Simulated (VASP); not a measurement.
# Na (P6_3/mmc) in VASP: single point with LDA

Aim: the single point of Na with LDA.

Program: VASP 6.6.1. These are calculated values, not measurements. Logs are shortened: lines on timing, memory, paths and dates and some standing lists are left out, and cuts for length are marked.

## Step 1: The cell of the first run

It takes space group P6_3/mmc (No. 194, hexagonal). The conventional cell has a = 2.777 Å, b = 2.777 Å, c = 4.499 Å, α = 90.00°, β = 90.00°, γ = 120.00°. Na (site symmetry -6m2) has 12 Na at 2.76 to 2.78 Å within 3.6 Å.

This isn't the form of Na at room conditions, which is bcc.

## Step 2: Single point, LDA (15.03 Å³/atom)

Input file POSCAR:

```
Na
1.0
    2.7774043276      0.0000000000      0.0000000000
   -1.3887021638      2.4053027042      0.0000000000
    0.0000000000      0.0000000000      4.4993950107
Na
2
Direct
    0.3333333333      0.6666666667      0.2500000000
    0.6666666667      0.3333333333      0.7500000000
```

Input file INCAR.step1:

```
SYSTEM = Na
PREC     = Accurate       ! precision mode
ENCUT    = 520            ! plane-wave cutoff, eV
EDIFF    = 1E-6           ! SCF threshold, eV
ISMEAR   = -1             ! smearing method
SIGMA    = 0.05           ! smearing width, eV
LREAL    = .FALSE.        ! projectors in reciprocal space
LASPH    = .TRUE.         ! aspherical terms in the spheres
NELM     = 80             ! most SCF steps
ALGO     = Normal         ! electronic algorithm
ISIF     = 2              ! what is computed and relaxed
LWAVE    = .FALSE.        ! write WAVECAR
LCHARG   = .TRUE.         ! write CHGCAR
NBANDS   = 14             ! bands
```

Input file KPOINTS.step1:

```
Automatic mesh
0
G
  12 12 7
  0 0 0
```

Input file INCAR.step2:

```
SYSTEM = Na
PREC     = Accurate       ! precision mode
ENCUT    = 520            ! plane-wave cutoff, eV
EDIFF    = 1E-6           ! SCF threshold, eV
ISMEAR   = -5             ! smearing method
SIGMA    = 0.05           ! smearing width, eV
LREAL    = .FALSE.        ! projectors in reciprocal space
LASPH    = .TRUE.         ! aspherical terms in the spheres
NELM     = 80             ! most SCF steps
ALGO     = Normal         ! electronic algorithm
ISIF     = 2              ! what is computed and relaxed
LWAVE    = .FALSE.        ! write WAVECAR
LCHARG   = .FALSE.        ! write CHGCAR
LORBIT   = 11             ! projections on sites
NBANDS   = 14             ! bands
NEDOS    = 1001           ! points of the DOS
ICHARG   = 11             ! starting density
```

Input file KPOINTS.step2:

```
Automatic mesh
0
G
  18 18 11
  0 0 0
```

Potentials or basis: VASP PAW LDA potentials, release 64 (Na_pv).

Run with:

```console
$ cat potpaw_LDA.64/Na_pv/POTCAR > POTCAR
$ cp INCAR.step1 INCAR
$ cp KPOINTS.step1 KPOINTS
$ mpirun -np 1 vasp_std > vasp.out
$ cp INCAR.step2 INCAR
$ cp KPOINTS.step2 KPOINTS
$ mpirun -np 1 vasp_std > vasp.out
```

OUTCAR:

```text
SYSTEM = Na
   PREC = Accurate
   ENCUT = 520
   EDIFF = 1E-6
   ISMEAR = -5
   LREAL = .FALSE.
   LASPH = .TRUE.
   NELM = 80
   ISIF = 2
   LORBIT = 11
   ICHARG = 11

 ion  position               nearest neighbor table
   1  0.333  0.667  0.250-   2 2.76   2 2.76   2 2.76   2 2.76   2 2.76   2 2.76
   2  0.667  0.333  0.750-   1 2.76   1 2.76   1 2.76   1 2.76   1 2.76   1 2.76

  LATTYP: Found a hexagonal cell.
 ALAT       =     2.7774043276
 C/A-ratio  =     1.6200000000

  Lattice vectors:

 A1 = (   2.7774043276,   0.0000000000,   0.0000000000)
 A2 = (  -1.3887021638,   2.4053027042,   0.0000000000)
 A3 = (   0.0000000000,   0.0000000000,   4.4993950107)

Analysis of symmetry for initial positions (statically):
=====================================================================
 Subroutine PRICEL returns:
 Original cell was already a primitive cell.

 Routine SETGRP: Setting up the symmetry group for a
 hexagonal supercell.

 Subroutine GETGRP returns: Found 24 space group operations
 (whereof 12 operations were pure point group operations)
 out of a pool of 24 trial point group operations.

The static configuration has the point symmetry D_3d.
 The point group associated with its full space group is D_6h.

Analysis of symmetry for dynamics (positions and initial velocities):
=====================================================================
 Subroutine PRICEL returns:
 Original cell was already a primitive cell.

 Routine SETGRP: Setting up the symmetry group for a
 hexagonal supercell.

 Subroutine GETGRP returns: Found 24 space group operations
 (whereof 12 operations were pure point group operations)
 out of a pool of 24 trial point group operations.

The dynamic configuration has the point symmetry D_3d.
 The point group associated with its full space group is D_6h.

 Subroutine INISYM returns: Found 24 space group operations
 (whereof 12 operations are pure point group operations),
 and found     1 'primitive' translations

----------------------------------------------------------------------------------------

                                     Primitive cell

  volume of cell :      30.0582

  direct lattice vectors                    reciprocal lattice vectors
     2.777404328  0.000000000  0.000000000     0.360048406  0.207874044  0.000000000
    -1.388702164  2.405302704  0.000000000     0.000000000  0.415748088  0.000000000
     0.000000000  0.000000000  4.499395011     0.000000000  0.000000000  0.222252102

  length of vectors
     2.777404328  2.777404328  4.499395011     0.415748088  0.415748088  0.222252102

  position of ions in fractional coordinates (direct lattice)
     0.333333333  0.666666667  0.250000000
     0.666666667  0.333333333  0.750000000

  ion indices of the primitive-cell ions
   primitive index   ion index
                 1           1
                 2           2

----------------------------------------------------------------------------------------

 KPOINTS: Automatic mesh

Automatic generation of k-mesh.
 Grid dimensions read from file:
 generate k-points for:   18   18   11

 Generating k-lattice:

  Cartesian coordinates                     Fractional coordinates (reciprocal lattice)
     0.020002689  0.011548558  0.000000000     0.055555556  0.000000000  0.000000000
     0.000000000  0.023097116  0.000000000     0.000000000  0.055555556  0.000000000
     0.000000000  0.000000000  0.020204737     0.000000000  0.000000000  0.090909091

  Length of vectors
     0.023097116  0.023097116  0.020204737

  Shift w.r.t. Gamma in fractional coordinates (k-lattice)
     0.000000000  0.000000000  0.000000000

 TETIRR: Found   3464 inequivalent tetrahedra from    21384

 Subroutine IBZKPT returns following result:
 ===========================================

 Found    222 irreducible k-points:

 Following reciprocal coordinates:
            Coordinates               Weight
  0.000000  0.000000  0.000000      1.000000
  0.055556  0.000000  0.000000      6.000000
  0.111111  0.000000  0.000000      6.000000
  0.166667 -0.000000  0.000000      6.000000
  0.222222 -0.000000  0.000000      6.000000
  0.277778  0.000000  0.000000      6.000000
[... 16 lines left out ...]
  0.333333  0.111111  0.000000     12.000000
  0.388889  0.111111  0.000000     12.000000
 [... further k-points ...]
   k-points           NKPTS =    222   k-points in BZ     NKDIM =    222   number of bands    NBANDS=     14
   number of dos      NEDOS =   1001   number of ions     NIONS =      2
   total plane-waves  NPLWV =  20736
   dimension x,y,z NGX =    24 NGY =   24 NGZ =   36
   dimension x,y,z NGXF=    48 NGYF=   48 NGZF=   72
   ions per type =               2
   NGX,Y,Z   is equivalent  to a cutoff of  14.37, 14.37, 13.30 a.u.
   NGXF,Y,Z  is equivalent  to a cutoff of  28.73, 28.73, 26.60 a.u.
 SYSTEM =  Na
   PREC   = accura    normal or accurate (medium, high low for compatibility)
   ISTART =      0    job   : 0-new  1-cont  2-samecut
   ICHARG =     11    charge: 1-file 2-atom 10-const
   ISPIN  =      1    spin polarized calculation?
   LNONCOLLINEAR =      F non collinear calculations
   LSORBIT =      F    spin-orbit coupling
   LASPH  =      T    aspherical Exc in radial PAW
   ENCUT  =  520.0 eV  38.22 Ry    6.18 a.u.   5.16  5.16  8.37*2*pi/ulx,y,z
   NELM   =     80;   NELMIN=  2; NELMDL=  0     # of ELM steps
   EDIFF  = 0.1E-05   stopping-criterion for ELM
   LREAL  =      F    real-space projection
   EDIFFG = 0.1E-04   stopping-criterion for IOM
   NSW    =      0    number of steps for IOM
   IBRION =     -1    ionic relax: 0-MD 1-quasi-New 2-CG
   NFREE  =      0    steps in history (QN), initial steepest desc. (CG)
   ISIF   =      2    stress and relaxation
   ISYM   =      2    0-nonsym 1-usesym 2-fastsym
   POTIM  = 0.5000    time-step for ionic-motion
   TEBEG  =    0.0;   TEEND  =   0.0 temperature during run
   PSTRESS=    0.0 pullay stress
   NELECT =      14.0000    total number of electrons
   NUPDOWN=      -1.0000    fix difference up-down
   EMIN   =  10.00;   EMAX   =-10.00  energy-range for DOS
   EFERMI =   0.00;   METHOD = LEGACY
   ISMEAR =    -5;   SIGMA  =   0.05  broadening in eV -4-tet -1-fermi 0-gaus
   EFERMI_NEDOS =   21; number of points for ismear=-14 and -15
   IALGO  =     38    algorithm
   IMIX   =      4    mixing-type and parameters
     AMIX     =   0.40;   BMIX     =  1.00
     AMIX_MAG =   1.60;   BMIX_MAG =  1.00
  volume/ion in A,a.u.               =      15.03       101.42
  Fermi-wavevector in a.u.,A,eV,Ry     =   1.269005  2.398071 21.910449  1.610373
  Thomas-Fermi vector in A             =   2.402069
   LORBIT       =     11    0 simple, 1 ext, 2 COOP (PROOUT), +10 PAW based schemes
   GGA     = CA    functional components
   LHFCALC =     F    Hartree Fock is set to
   AEXX    =    0.0000 exact exchange contribution
   IVDW    =     0    specifies the selected vdW correction
   LEPSILON=     F    determine dielectric tensor
   LRPA    =     F    only Hartree local field effects (RPA)
 non-spin polarized calculation
 Fermi weights with tetrahedron method with Bloechl corrections
  energy-cutoff  :      520.00
  volume of cell :       30.06
 maximum number of plane-waves:       825
 NGX is ok and might be reduce to    24

 number of electron      13.9999992 magnetization

 Free energy of the ion-electron system (eV)
  ---------------------------------------------------
  ext. energy  EPLUGINS =         0.00000000
  ---------------------------------------------------
  free energy    TOTEN  =        -0.94071506 eV

  energy without entropy =       -0.94071506  energy(sigma->0) =       -0.94071506

 E-fermi :   4.6010     XC(G=0):  -9.9062

 val. band max:        4.5583426793   @ k =   0.1111   0.1111   0.1818
 cond. band min:       4.5966522609   @ k =   0.2222   0.1667   0.3636
 fundamental gap:      0.0383095815
 Fermi energy:         4.6009784427

 k-point     1 :       0.0000    0.0000    0.0000
  band No.  band energies     occupation
      1     -21.1823      2.00000
      2     -20.6385      2.00000
      3     -20.6385      2.00000
      4     -20.5684      2.00000
      5     -20.5684      2.00000
      6     -20.5656      2.00000
      7      -1.2417      2.00000
      8       5.4566      0.00000
      9       6.4887      0.00000
     10      20.1852      0.00000
     11      20.1852      0.00000
     12      20.9906      0.00000
     13      22.0139      0.00000
     14      22.0140      0.00000

 k-point     2 :       0.0556    0.0000    0.0000
  band No.  band energies     occupation
      1     -21.1755      2.00000
      2     -20.6521      2.00000
      3     -20.6427      2.00000
      4     -20.5832      2.00000
      5     -20.5700      2.00000
      6     -20.5676      2.00000
      7      -1.1517      2.00000
      8       5.5118      0.00000
      9       6.5698      0.00000
     10      18.7250      0.00000
     11      19.9441      0.00000
     12      21.0716      0.00000
     13      22.0655      0.00000
     14      22.3198      0.00000
[... 343 lines left out ...]
      1     -21.0442      2.00000
      2     -20.9464      2.00000
      3     -20.9266      2.00000
      4     -20.7746      2.00000
      5     -20.6729      2.00000
      6     -20.6567      2.00000
      7       2.9872      2.00000
      8       7.8210      0.00000
      9       8.4443      0.00000
     10      10.3076      0.00000
     11      13.2920      0.00000
     12      13.3300      0.00000
     13      17.7885      0.00000
     14      18.0826      0.00000

 k-point    24 :       0.3889    0.1111    0.0000
  band No.  band energies     occupation
      1     -21.0820      2.00000
      2     -20.9714      2.00000
      3     -20.8898      2.00000
      4     -20.7906      2.00000
      5     -20.6965      2.00000
      6     -20.6646      2.00000
      7       4.0636      2.05405
      8       6.5965      0.00000
      9       9.2832      0.00000
     10      10.6766      0.00000
     11      12.0374      0.00000
     12      12.9345      0.00000
     13      17.3051      0.00000
     14      17.8732      0.00000

 [... further k-points ...]

------------------------ aborting loop because EDIFF is reached ----------------------------------------

  FORCE on cell =-STRESS in cart. coord.  units (eV):
  Direction    XX          YY          ZZ          XY          YZ          ZX
  --------------------------------------------------------------------------------------
  -------------------------------------------------------------------------------------
  Total        6.2134443      6.2134443      6.2457445      0.0000000     -0.0000000      0.0000000
  in kB      331.1921386    331.1921386    332.9138200      0.0000000     -0.0000000      0.0000000
  external PRESSURE =     331.7660324 kB  Pullay stress =       0.0000000 kB

 VOLUME and BASIS-vectors are now :
 -----------------------------------------------------------------------------
  energy-cutoff  :      520.00
  volume of cell :       30.06
      direct lattice vectors                 reciprocal lattice vectors
     2.777404328  0.000000000  0.000000000     0.360048406  0.207874044  0.000000000
    -1.388702164  2.405302704  0.000000000     0.000000000  0.415748088  0.000000000
     0.000000000  0.000000000  4.499395011     0.000000000  0.000000000  0.222252102

 POSITION                                       TOTAL-FORCE (eV/Angst)
 -----------------------------------------------------------------------------------
     -0.00000      1.60354      1.12485        -0.000000     -0.000000      0.000000
      1.38870      0.80177      3.37455         0.000000      0.000000      0.000000
 -----------------------------------------------------------------------------------
    total drift:                                0.000000     -0.000000      0.000000

  FREE ENERGIE OF THE ION-ELECTRON SYSTEM (eV)
  ---------------------------------------------------
  free  energy   TOTEN  =        -0.9407150591 eV

  energy  without entropy=       -0.9407150591  energy(sigma->0) =       -0.94071506

 total charge

# of ion       s       p       d       tot
------------------------------------------
    1        0.218   6.033   0.000   6.250
    2        0.218   6.033   0.000   6.250
--------------------------------------------------
tot          0.435  12.065   0.000  12.501
```

Wall time 2.1 min (1 thread of Oxide Virtual Turin-like, shared host); peak memory 0.15 GiB.

Results:

```
Valence electrons inside the program's atomic spheres : Na 6.25
```

Levels at points of the mesh, in eV from the Fermi level:
| k point | band 3 | band 4 | band 5 | band 6 | band 7 | band 8 | band 9 | band 10 | band 11 | band 12 |
| --- | --- | --- | --- | --- | --- | --- | --- | --- | --- | --- |
| (0.00, 0.00, 0.00) | -25.24 | -25.17 | -25.17 | -25.17 | -5.84 | 0.86 | 1.89 | 15.58 | 15.58 | 16.39 |
| (0.50, 0.00, 0.00) | -25.49 | -25.37 | -25.30 | -25.23 | 0.19 | 0.80 | 5.04 | 6.55 | 6.90 | 8.05 |
